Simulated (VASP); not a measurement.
# Si13N16 (a cell with a defect): relaxation of the atoms with PBE+D3(BJ)

System: Si13N16 (a cell with a defect).

```
Si N
1.0
     7.60150    0.00000    0.00000
    -3.80075    6.58309    0.00000
     0.00000    0.00000    5.81220
Si N
13 16
Direct
  0.76848 0.17458 0.12500
  0.59390 0.76848 0.37500
  0.82542 0.59390 0.12500
  0.23152 0.82542 0.37500
  0.40610 0.23152 0.12500
  0.17458 0.40610 0.37500
  0.76848 0.17458 0.62500
  0.59390 0.76848 0.87500
  0.82542 0.59390 0.62500
  0.23152 0.82542 0.87500
  0.40610 0.23152 0.62500
  0.17458 0.40610 0.87500
  0.99887 0.00254 0.74800
  0.03051 0.33030 0.12500
  0.70021 0.03051 0.37500
  0.66970 0.70021 0.12500
  0.96949 0.66970 0.37500
  0.29979 0.96949 0.12500
  0.33030 0.29979 0.37500
  0.66667 0.33333 0.12500
  0.33333 0.66667 0.37500
  0.03051 0.33030 0.62500
  0.70021 0.03051 0.87500
  0.66970 0.70021 0.62500
  0.96949 0.66970 0.87500
  0.29979 0.96949 0.62500
  0.33030 0.29979 0.87500
  0.66667 0.33333 0.62500
  0.33333 0.66667 0.87500
```

| Property | Result |
| --- | --- |
| Program | VASP 6.6.1 |
| Task | relaxation of the atoms |
| Functional | PBE |
| Dispersion | D3(BJ) |
| Potentials or basis | VASP PAW PBE potentials, release 64 (Si, N) |
| Cutoff | 520 eV |
| k mesh | 2 × 2 × 2 |
| Occupations | gaussian, width 0.05 eV |
| Spin | no spin polarisation |
| Dipole correction | no |
| Further INCAR settings | LREAL = Auto; ALGO = Normal; EDIFF = 1e-07; IBRION = 2; EDIFFG = -0.03; NSW = 80 |

* Energy gained by relaxing: 11.7 meV/atom
* Ionic steps: 14
* Pressure after relaxing: 4.8 GPa
* Largest force after relaxing: 0.023 eV/Å
* Band gap on the k mesh: 0.46 eV
* Dispersion energy per atom: -0.277 eV

Forces in eV/Å, atoms in the order of the input:
```
Si   0.011 -0.009  0.005
Si  -0.001 -0.006  0.000
Si   0.003  0.013  0.001
Si   0.005  0.003  0.001
Si  -0.017 -0.002  0.005
Si  -0.004  0.002 -0.004
Si  -0.005 -0.004  0.012
Si  -0.014 -0.013 -0.009
Si   0.008 -0.001  0.005
Si   0.021 -0.002 -0.003
Si  -0.005  0.012  0.006
Si  -0.006  0.019 -0.011
Si   0.002 -0.002  0.001
N   -0.011  0.006 -0.014
N   -0.009  0.015  0.012
N   -0.006 -0.015 -0.010
N   -0.006 -0.022  0.005
N    0.018  0.003 -0.007
N    0.018  0.003  0.009
N    0.002  0.000 -0.008
N    0.000  0.001  0.007
N   -0.017 -0.007 -0.007
N   -0.003 -0.005  0.006
N    0.011 -0.013 -0.005
N    0.005  0.003  0.003
N   -0.001  0.018 -0.004
N   -0.006  0.000  0.005
N    0.003  0.001  0.006
N    0.001  0.002 -0.007
```

Stress tensor (GPa, compression positive):
```
5.11 0.02 0.00
0.02 5.10 0.00
0.00 0.00 4.07
```

The path:
```tsv
step	energy change (eV)	largest force (eV/Å)	pressure (GPa)
1	0.0000	0.9956	5.79
2	-0.1246	1.1680	5.57
3	-0.1803	0.5605	5.57
4	-0.2996	0.2367	5.19
5	-0.3032	0.3059	5.13
6	-0.3062	0.3991	4.96
7	-0.3185	0.1374	5.03
8	-0.3260	0.1009	4.97
9	-0.3307	0.1415	4.88
10	-0.3349	0.0831	4.84
11	-0.3361	0.0975	4.80
12	-0.3375	0.0416	4.78
13	-0.3379	0.0444	4.77
14	-0.3381	0.0233	4.76
```

Final structure:
```xyz
29
Lattice="7.6015 0.0000 0.0000 -3.8007 6.5831 0.0000 0.0000 0.0000 5.8122" Properties=species:S:1:pos:R:3 pbc="T T T"
Si    5.1655    1.1394    0.7111
Si    1.5965    5.0439    2.1933
Si    4.0321    3.9047    0.7127
Si   -1.3658    5.4448    2.1929
Si    2.2040    1.5404    0.7117
Si   -0.2315    2.6790    2.1944
Si    5.1517    1.1350    3.5935
Si    1.5924    5.0294    5.1228
Si    4.0417    3.8944    3.5961
Si   -1.3534    5.4479    5.1215
Si    2.2073    1.5531    3.5950
Si   -0.2415    2.6875    5.1241
Si    7.5955    0.0054    4.3560
N    -1.0560    2.1938    0.7550
N     5.1718    0.1824    2.1506
N     2.4295    4.5742    0.7534
N     4.8554    4.3911    2.1534
N    -1.3767    6.4006    0.7522
N     1.3717    2.0118    2.1521
N     3.8005    2.1947    0.6951
N    -0.0004    4.3891    2.2105
N    -1.0683    2.2288    3.6644
N     5.1378    0.1894    5.0532
N     2.4050    4.5454    3.6634
N     4.8685    4.3541    5.0551
N    -1.3360    6.3939    3.6626
N     1.3975    2.0425    5.0543
N     3.8003    2.1945    3.5798
N    -0.0010    4.3887    5.1381
```

Levels at points of the mesh, in eV from the valence-band top:
| k point | band 62 | band 63 | band 64 | band 65 | band 66 | band 67 | band 68 | band 69 | band 70 | band 71 |
| --- | --- | --- | --- | --- | --- | --- | --- | --- | --- | --- |
| (0.00, 0.00, 0.00) | -3.68 | -3.64 | -3.49 | -3.36 | 0.00 | 0.48 | 0.48 | 1.21 | 1.21 | 1.38 |
| (0.50, 0.00, 0.00) | -4.05 | -3.53 | -3.44 | -2.97 | -0.31 | 0.46 | 0.81 | 1.21 | 1.42 | 1.53 |
| (0.00, 0.50, 0.00) | -4.05 | -3.53 | -3.44 | -2.97 | -0.31 | 0.46 | 0.81 | 1.21 | 1.42 | 1.53 |
| (0.50, 0.50, 0.00) | -4.05 | -3.53 | -3.44 | -2.97 | -0.31 | 0.46 | 0.81 | 1.21 | 1.42 | 1.53 |
| (0.00, 0.00, 0.50) | -4.54 | -3.69 | -3.50 | -3.17 | -0.09 | 1.15 | 1.15 | 2.45 | 2.45 | 2.73 |
| (0.50, 0.00, 0.50) | -4.19 | -4.04 | -3.82 | -2.92 | -0.09 | 0.95 | 1.10 | 2.08 | 2.22 | 2.29 |
| (0.00, 0.50, 0.50) | -4.19 | -4.04 | -3.82 | -2.92 | -0.09 | 0.95 | 1.10 | 2.08 | 2.22 | 2.29 |
| (0.50, 0.50, 0.50) | -4.19 | -4.04 | -3.82 | -2.92 | -0.09 | 0.95 | 1.10 | 2.08 | 2.22 | 2.29 |

Wall time 23 min on 2 MPI ranks on AMD EPYC 9R14 (Zen 4) (shared host), peak memory 0.49 GiB a rank.

Caveat: the k points lie up to 0.54 Å⁻¹ apart.
